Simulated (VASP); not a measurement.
# K (P-1) in VASP: further runs

K is run at these levels: PBE; tasks: single point.

Everything below comes from runs of VASP 6.6.1. Logs are shortened: lines on timing, memory, paths and dates and some standing lists are left out, and cuts for length are marked.

### Step 1. The cell of the first run

The typed cell holds 6 atoms: a = 4.699 Å, b = 6.690 Å, c = 14.620 Å, α = 89.57°, β = 85.76°, γ = 90.29°.

### Step 2. Single point, PBE (the distance across one plane changed)

Contents of INCAR:

```
SYSTEM = K
ALGO = Normal
EDIFF = 1E-6
ENCUT = 500
GGA = PE
GGA_COMPAT = .False.
ISIF = 2
ISMEAR = 0
LASPH = .True.
LCHARG = .True.
LELF = .True.
LREAL = .False.
LUSENCCL = .False.
LVHAR = .True.
LWAVE = .False.
NBANDS = 36
NELM = 120
PREC = Accurate
SIGMA = 0.15
```

Contents of KPOINTS:

```
k-points
0
Gamma
  13 9 5
  0 0 0
```

Contents of POSCAR:

```
K
1.0
    0.2276712823     -4.6471577322     -0.6543226467
    0.9958545339      1.0039531477     -6.5386572807
   14.4684491705     -0.6642189659      1.9892635746
K
6
Direct
    0.2558379960      0.2503337353      0.7242766090
    0.2505747626      0.2499396241      0.0804735968
    0.2532063793      0.2501366797      0.4023751029
    0.7573206138      0.7506515821      0.8852953019
    0.7520573804      0.7502574709      0.2414922897
    0.7546889971      0.7504545265      0.5633937958
```

Potentials or basis: VASP PAW PBE potentials, release 64 (K_sv).

The run is started by

```sh
$ cat potpaw_PBE.64/K_sv/POTCAR > POTCAR
$ mpirun -np 1 vasp_std > vasp.out
```

OUTCAR:

```text
SYSTEM = K
   EDIFF = 1E-6
   ENCUT = 500
   GGA = PE
   ISIF = 2
   ISMEAR = 0
   LASPH = .True.
   LREAL = .False.
   NELM = 120
   PREC = Accurate

 ion  position               nearest neighbor table
   1  0.256  0.250  0.724-
   2  0.251  0.250  0.080-
   3  0.253  0.250  0.402-
   4  0.757  0.751  0.885-
   5  0.752  0.750  0.241-
   6  0.755  0.750  0.563-

  LATTYP: Found a triclinic cell.
 ALAT       =    15.0217210794
 B/A-ratio  =     0.3127814326
 C/A-ratio  =     0.4453430891
 COS(alpha) =     0.0051033497
 COS(beta)  =     0.0089053602
 COS(gamma) =     0.2408180478

  Lattice vectors:

 A1 = ( -14.2407778882,  -3.9829387663,  -2.6435862213)
 A2 = (   0.2276712823,  -4.6471577322,  -0.6543226467)
 A3 = (  -0.9958545339,  -1.0039531477,   6.5386572807)

Analysis of symmetry for initial positions (statically):
=====================================================================
 Subroutine PRICEL returns:
 Original cell was already a primitive cell.

 Routine SETGRP: Setting up the symmetry group for a
 triclinic supercell.

 Subroutine GETGRP returns: Found  2 space group operations
 (whereof  1 operations were pure point group operations)
 out of a pool of  2 trial point group operations.

The static configuration has the point symmetry C_1 .
 The point group associated with its full space group is S_2 .

Analysis of symmetry for dynamics (positions and initial velocities):
=====================================================================
 Subroutine PRICEL returns:
 Original cell was already a primitive cell.

 Routine SETGRP: Setting up the symmetry group for a
 triclinic supercell.

 Subroutine GETGRP returns: Found  2 space group operations
 (whereof  1 operations were pure point group operations)
 out of a pool of  2 trial point group operations.

The dynamic configuration has the point symmetry C_1 .
 The point group associated with its full space group is S_2 .

 Subroutine INISYM returns: Found  2 space group operations
 (whereof  1 operations are pure point group operations),
 and found     1 'primitive' translations

----------------------------------------------------------------------------------------

                                     Primitive cell

  volume of cell :     458.2500

  direct lattice vectors                    reciprocal lattice vectors
     0.227671282 -4.647157732 -0.654322647    -0.005119416 -0.210769753 -0.033141537
     0.995854534  1.003953148 -6.538657281     0.021121733  0.021647422 -0.146395932
    14.468449170 -0.664218966  1.989263575     0.067742669  0.001826632  0.010597848

  length of vectors
     4.698515439  6.689819669 14.619657240     0.213420848  0.149487483  0.068590963

  position of ions in fractional coordinates (direct lattice)
     0.255837996  0.250333735  0.724276609
     0.250574763  0.249939624  0.080473597
     0.253206379  0.250136680  0.402375103
     0.757320614  0.750651582  0.885295302
     0.752057380  0.750257471  0.241492290
     0.754688997  0.750454527  0.563393796

  ion indices of the primitive-cell ions
   primitive index   ion index
                 1           1
                 2           2
                 3           3
                 4           4
                 5           5
                 6           6

----------------------------------------------------------------------------------------

 KPOINTS: k-points

Automatic generation of k-mesh.
 Grid dimensions read from file:
 generate k-points for:   13    9    5

 Generating k-lattice:

  Cartesian coordinates                     Fractional coordinates (reciprocal lattice)
    -0.000393801 -0.016213058 -0.002549349     0.076923077  0.000000000  0.000000000
     0.002346859  0.002405269 -0.016266215    -0.000000000  0.111111111 -0.000000000
     0.013548534  0.000365326  0.002119570    -0.000000000  0.000000000  0.200000000

  Length of vectors
     0.016416988  0.016609720  0.013718193

  Shift w.r.t. Gamma in fractional coordinates (k-lattice)
     0.000000000  0.000000000  0.000000000

 Subroutine IBZKPT returns following result:
 ===========================================

 Found    293 irreducible k-points:

 Following reciprocal coordinates:
            Coordinates               Weight
  0.000000  0.000000  0.000000      1.000000
  0.076923  0.000000  0.000000      2.000000
  0.153846  0.000000  0.000000      2.000000
  0.230769  0.000000  0.000000      2.000000
  0.307692  0.000000  0.000000      2.000000
  0.384615  0.000000  0.000000      2.000000
[... 16 lines left out ...]
  0.153846  0.222222  0.000000      2.000000
  0.230769  0.222222  0.000000      2.000000
 [... further k-points ...]
   k-points           NKPTS =    293   k-points in BZ     NKDIM =    293   number of bands    NBANDS=     36
   number of dos      NEDOS =    301   number of ions     NIONS =      6
   total plane-waves  NPLWV = 194400
   dimension x,y,z NGX =    36 NGY =   50 NGZ =  108
   dimension x,y,z NGXF=    72 NGYF=  100 NGZF=  216
   ions per type =               6
   NGX,Y,Z   is equivalent  to a cutoff of  12.74, 12.43, 12.28 a.u.
   NGXF,Y,Z  is equivalent  to a cutoff of  25.48, 24.85, 24.56 a.u.
 SYSTEM =  K
   PREC   = accura    normal or accurate (medium, high low for compatibility)
   ISTART =      0    job   : 0-new  1-cont  2-samecut
   ICHARG =      2    charge: 1-file 2-atom 10-const
   ISPIN  =      1    spin polarized calculation?
   LNONCOLLINEAR =      F non collinear calculations
   LSORBIT =      F    spin-orbit coupling
   LASPH  =      T    aspherical Exc in radial PAW
   ENCUT  =  500.0 eV  36.75 Ry    6.06 a.u.   8.57 12.20 26.66*2*pi/ulx,y,z
   NELM   =    120;   NELMIN=  2; NELMDL= -5     # of ELM steps
   EDIFF  = 0.1E-05   stopping-criterion for ELM
   LREAL  =      F    real-space projection
[... 7 lines left out ...]
   TEBEG  =    0.0;   TEEND  =   0.0 temperature during run
   PSTRESS=    0.0 pullay stress
   NELECT =      54.0000    total number of electrons
   NUPDOWN=      -1.0000    fix difference up-down
   EMIN   =  10.00;   EMAX   =-10.00  energy-range for DOS
   EFERMI =   0.00;   METHOD = LEGACY
   ISMEAR =     0;   SIGMA  =   0.15  broadening in eV -4-tet -1-fermi 0-gaus
   EFERMI_NEDOS =   21; number of points for ismear=-14 and -15
   IALGO  =     38    algorithm
   IMIX   =      4    mixing-type and parameters
     AMIX     =   0.40;   BMIX     =  1.00
     AMIX_MAG =   1.60;   BMIX_MAG =  1.00
  volume/ion in A,a.u.               =      76.38       515.40
  Fermi-wavevector in a.u.,A,eV,Ry     =   0.802611  1.516715  8.764667  0.644185
  Thomas-Fermi vector in A             =   1.910322
   LORBIT       =      0    0 simple, 1 ext, 2 COOP (PROOUT), +10 PAW based schemes
   GGA     = PE    functional components
   LHFCALC =     F    Hartree Fock is set to
   AEXX    =    0.0000 exact exchange contribution
   IVDW    =     0    specifies the selected vdW correction
   LEPSILON=     F    determine dielectric tensor
   LRPA    =     F    only Hartree local field effects (RPA)
 non-spin polarized calculation
 Gauss-broadening in eV      SIGMA  =   0.15
  energy-cutoff  :      500.00
  volume of cell :      458.25
 maximum number of plane-waves:     11692
   NGX = 17   NGY = 25   NGZ = 53

 number of electron      54.0000000 magnetization

 Free energy of the ion-electron system (eV)
  ---------------------------------------------------
  ext. energy  EPLUGINS =         0.00000000
  ---------------------------------------------------
  free energy    TOTEN  =        -6.27715824 eV

  energy without entropy =       -6.22271052  energy(sigma->0) =       -6.24993438

 E-fermi :  -0.1876     XC(G=0):  -5.5583

 val. band max:       -0.1880006109   @ k =   0.3846   0.4444   0.0000
 cond. band min:      -0.1853015225   @ k =  -0.4615   0.0000   0.4000
 fundamental gap:      0.0026990884
 Fermi energy:        -0.1875921583

 k-point     1 :       0.0000    0.0000    0.0000
  band No.  band energies     occupation
      1     -32.3856      2.00000
      2     -32.3846      2.00000
      3     -32.3456      2.00000
      4     -32.3456      2.00000
      5     -32.3266      2.00000
      6     -32.3242      2.00000
[... 28 lines left out ...]
     35       1.6278      0.00000
     36       2.1359      0.00000

 k-point     2 :       0.0769    0.0000    0.0000
  band No.  band energies     occupation
      1     -32.3855      2.00000
      2     -32.3845      2.00000
      3     -32.3456      2.00000
      4     -32.3455      2.00000
      5     -32.3265      2.00000
      6     -32.3242      2.00000
[... 28 lines left out ...]
     35       1.6580      0.00000
     36       2.0904      0.00000

 k-point     3 :       0.1538    0.0000    0.0000
  band No.  band energies     occupation
      1     -32.3853      2.00000
      2     -32.3843      2.00000
      3     -32.3453      2.00000
      4     -32.3453      2.00000
      5     -32.3262      2.00000
      6     -32.3241      2.00000
[... 28 lines left out ...]
     35       1.7211      0.00000
     36       1.9115      0.00000
[... 742 lines left out ...]
 k-point    23 :       0.1538    0.2222    0.0000
  band No.  band energies     occupation
      1     -32.3852      2.00000
      2     -32.3844      2.00000
      3     -32.3453      2.00000
      4     -32.3453      2.00000
      5     -32.3260      2.00000
      6     -32.3243      2.00000
[... 28 lines left out ...]
     35       2.1667      0.00000
     36       2.2383      0.00000

 k-point    24 :       0.2308    0.2222    0.0000
  band No.  band energies     occupation
      1     -32.3848      2.00000
      2     -32.3842      2.00000
      3     -32.3450      2.00000
      4     -32.3450      2.00000
      5     -32.3256      2.00000
      6     -32.3242      2.00000
[... 28 lines left out ...]
     35       2.1058      0.00000
     36       2.1973      0.00000

 [... further k-points ...]

------------------------ aborting loop because EDIFF is reached ----------------------------------------

  FORCE on cell =-STRESS in cart. coord.  units (eV):
  Direction    XX          YY          ZZ          XY          YZ          ZX
  --------------------------------------------------------------------------------------
  -------------------------------------------------------------------------------------
  Total       -0.4771575     -0.1202015     -0.2238517      0.0652623      0.0738673      0.0395382
  in kB       -1.6682832     -0.4202600     -0.7826516      0.2281761      0.2582619      0.1382372
  external PRESSURE =      -0.9570650 kB  Pullay stress =       0.0000000 kB

 VOLUME and BASIS-vectors are now :
 -----------------------------------------------------------------------------
  energy-cutoff  :      500.00
  volume of cell :      458.25
      direct lattice vectors                 reciprocal lattice vectors
     0.227671282 -4.647157732 -0.654322647    -0.005119416 -0.210769753 -0.033141537
     0.995854534  1.003953148 -6.538657281     0.021121733  0.021647422 -0.146395932
    14.468449170 -0.664218966  1.989263575     0.067742669  0.001826632  0.010597848

 POSITION                                       TOTAL-FORCE (eV/Angst)
 -----------------------------------------------------------------------------------
     10.78670     -1.41867     -0.36347         0.030141     -0.003364      0.003132
      1.47028     -0.96698     -1.63814        -0.076746     -0.005408     -0.015059
      6.12849     -1.19283     -1.00081        -0.001862      0.000074     -0.000888
     13.72881     -3.35380     -3.64270         0.076746      0.005408      0.015059
      4.41239     -2.90211     -4.91737        -0.030141      0.003364     -0.003132
      9.07060     -3.12795     -4.28004         0.001862     -0.000074      0.000888
 -----------------------------------------------------------------------------------
    total drift:                               -0.000008     -0.000022      0.000001

  FREE ENERGIE OF THE ION-ELECTRON SYSTEM (eV)
  ---------------------------------------------------
  free  energy   TOTEN  =        -6.2771582357 eV

  energy  without entropy=       -6.2227105230  energy(sigma->0) =       -6.24993438
```

It took 14 min on 1 × NVIDIA H100 80GB with 1 thread of AMD EPYC 7R13 (Zen 3), shared host; peak memory 3.7 GiB.

What came out:

| Property | Result |
| --- | --- |
| Free energy | -6.2772 eV |
| Pressure | -0.1 GPa |
| Largest force | 0.078 eV/Å |
| Band gap on the k mesh | zero (bands 27 and 28 overlap by 1.35 eV) |

Forces in eV/Å, atoms in the order of the input:
```
K    0.030 -0.003  0.003
K   -0.077 -0.005 -0.015
K   -0.002  0.000 -0.001
K    0.077  0.005  0.015
K   -0.030  0.003 -0.003
K    0.002  0.000  0.001
```

Stress tensor (GPa, compression positive):
```
-0.17  0.02  0.01
 0.02 -0.04  0.03
 0.01  0.03 -0.08
```

Levels at points of the mesh, in eV from the Fermi level:
```csv
k point,band 25,band 26,band 27,band 28,band 29,band 30
"(0.00, 0.00, 0.00)",-2.12,-1.36,-1.29,0.70,0.71,0.93
```

Caveat: the cell differs from its parent crystal (the distance across one plane changed).

### Step 3. Single point, PBE (the distance across one plane changed)

Contents of INCAR:

```
SYSTEM = K
ALGO = Normal ; EDIFF = 1E-6
ENCUT = 500 ; GGA = PE
GGA_COMPAT = .FALSE. ; ISIF = 2
ISMEAR = 0 ; LASPH = .TRUE.
LCHARG = .FALSE. ; LREAL = .FALSE.
LUSENCCL = .FALSE. ; LWAVE = .FALSE.
NBANDS = 36 ; NELM = 120
PREC = Accurate ; SIGMA = 0.15
```

Contents of KPOINTS:

```
k-points
0
G
  13 9 5
  0 0 0
```

Contents of POSCAR:

```
K
1.0
    0.2276712823     -4.6471577322     -0.6543226467
    0.9958545339      1.0039531477     -6.5386572807
   14.9622654566     -0.6509035656      2.0665175434
K
6
Direct
    0.2613664502      0.2507477063      0.7002608267
    0.2511890232      0.2499856200      0.0778052290
    0.2562777367      0.2503666631      0.3890330278
    0.7640781350      0.7511575857      0.8559404132
    0.7539007080      0.7503954994      0.2334848155
    0.7589894215      0.7507765425      0.5447126143
```

Potentials or basis: VASP PAW PBE potentials, release 64 (K_sv).

The run is started by

```sh
$ cat potpaw_PBE.64/K_sv/POTCAR > POTCAR
$ mpirun -np 1 vasp_std > vasp.out
```

OUTCAR:

```text
SYSTEM = K
   EDIFF = 1E-6
   ENCUT = 500
   GGA = PE
   ISIF = 2
   ISMEAR = 0
   LASPH = .TRUE.
   LREAL = .FALSE.
   NELM = 120
   PREC = Accurate

 ion  position               nearest neighbor table
   1  0.261  0.251  0.700-
   2  0.251  0.250  0.078-
   3  0.256  0.250  0.389-
   4  0.764  0.751  0.856-
   5  0.754  0.750  0.233-
   6  0.759  0.751  0.545-

  LATTYP: Found a triclinic cell.
 ALAT       =    15.5074589855
 B/A-ratio  =     0.3029842248
 C/A-ratio  =     0.4313936716
 COS(alpha) =     0.0051033497
 COS(beta)  =     0.0086264189
 COS(gamma) =     0.2332749387

  Lattice vectors:

 A1 = ( -14.7345941743,  -3.9962541666,  -2.7208401901)
 A2 = (   0.2276712823,  -4.6471577322,  -0.6543226467)
 A3 = (  -0.9958545339,  -1.0039531477,   6.5386572807)

Analysis of symmetry for initial positions (statically):
[... 180 lines left out ...]

  energy without entropy =       -6.15626324  energy(sigma->0) =       -6.18363648

 E-fermi :  -0.2539     XC(G=0):  -5.4720

 val. band max:       -0.2556627756   @ k =  -0.2308   0.4444   0.0000
 cond. band min:      -0.2515478376   @ k =   0.2308   0.4444   0.0000
 fundamental gap:      0.0041149380
 Fermi energy:        -0.2538575462

 k-point     1 :       0.0000    0.0000    0.0000
  band No.  band energies     occupation
      1     -32.5159      2.00000
      2     -32.5155      2.00000
      3     -32.4272      2.00000
      4     -32.4272      2.00000
      5     -32.3934      2.00000
      6     -32.3910      2.00000
[... 925 lines left out ...]
     35       1.9863      0.00000
     36       2.1180      0.00000

 [... further k-points ...]

------------------------ aborting loop because EDIFF is reached ----------------------------------------

  FORCE on cell =-STRESS in cart. coord.  units (eV):
  Direction    XX          YY          ZZ          XY          YZ          ZX
  --------------------------------------------------------------------------------------
  -------------------------------------------------------------------------------------
  Total       -0.7201996     -0.1718065     -0.3920788      0.0644665      0.0894754      0.0257041
  in kB       -2.4345368     -0.5807684     -1.3253691      0.2179201      0.3024594      0.0868892
  external PRESSURE =      -1.4468914 kB  Pullay stress =       0.0000000 kB

 VOLUME and BASIS-vectors are now :
 -----------------------------------------------------------------------------
  energy-cutoff  :      500.00
  volume of cell :      473.97
      direct lattice vectors                 reciprocal lattice vectors
     0.227671282 -4.647157732 -0.654322647    -0.004602332 -0.210755810 -0.033060643
     0.995854534  1.003953148 -6.538657281     0.021160453  0.021648466 -0.146389875
    14.962265457 -0.650903566  2.066517543     0.065496438  0.001766064  0.010246442

 POSITION                                       TOTAL-FORCE (eV/Angst)
 -----------------------------------------------------------------------------------
     10.78670     -1.41867     -0.36347         0.033737     -0.005160      0.003392
      1.47028     -0.96698     -1.63814        -0.113751     -0.009567     -0.022587
      6.12849     -1.19283     -1.00081        -0.004615      0.000081     -0.001271
     13.72881     -3.35380     -3.64270         0.113751      0.009567      0.022587
      4.41239     -2.90211     -4.91737        -0.033737      0.005160     -0.003392
      9.07060     -3.12795     -4.28004         0.004615     -0.000081      0.001271
 -----------------------------------------------------------------------------------
    total drift:                               -0.000005     -0.000002      0.000017

  FREE ENERGIE OF THE ION-ELECTRON SYSTEM (eV)
  ---------------------------------------------------
  free  energy   TOTEN  =        -6.2110097246 eV

  energy  without entropy=       -6.1562632363  energy(sigma->0) =       -6.18363648
```

stdout:

```text
Offloading initialized ...    1 GPUs detected
 POSCAR found type information on POSCAR K
 POSCAR found :  1 types and       6 ions
 scaLAPACK will be used selectively (only on CPU)
 LDA part: xc-table for (Slater+PW92), standard interpolation
 POSCAR, INCAR and KPOINTS ok, starting setup
 FFT: planning ... GRIDC
 FFT: planning ... GRID_SOFT
 FFT: planning ... GRID
 WAVECAR not read
 entering main loop
```

Wall time 15 min (1 × NVIDIA H100 80GB with 1 thread of AMD EPYC 7R13 (Zen 3), shared host); peak memory 3.8 GiB.

Results:

```
Free energy            : -6.2110 eV
Pressure               : -0.1 GPa
Largest force          : 0.116 eV/Å
Band gap on the k mesh : zero (bands 27 and 28 overlap by 1.30 eV)
```

Forces in eV/Å, atoms in the order of the input:
```
K    0.034 -0.005  0.003
K   -0.114 -0.010 -0.023
K   -0.005  0.000 -0.001
K    0.114  0.010  0.023
K   -0.034  0.005 -0.003
K    0.005  0.000  0.001
```

Caveat: the cell differs from its parent crystal (the distance across one plane changed).

[end of part 1 of 2]
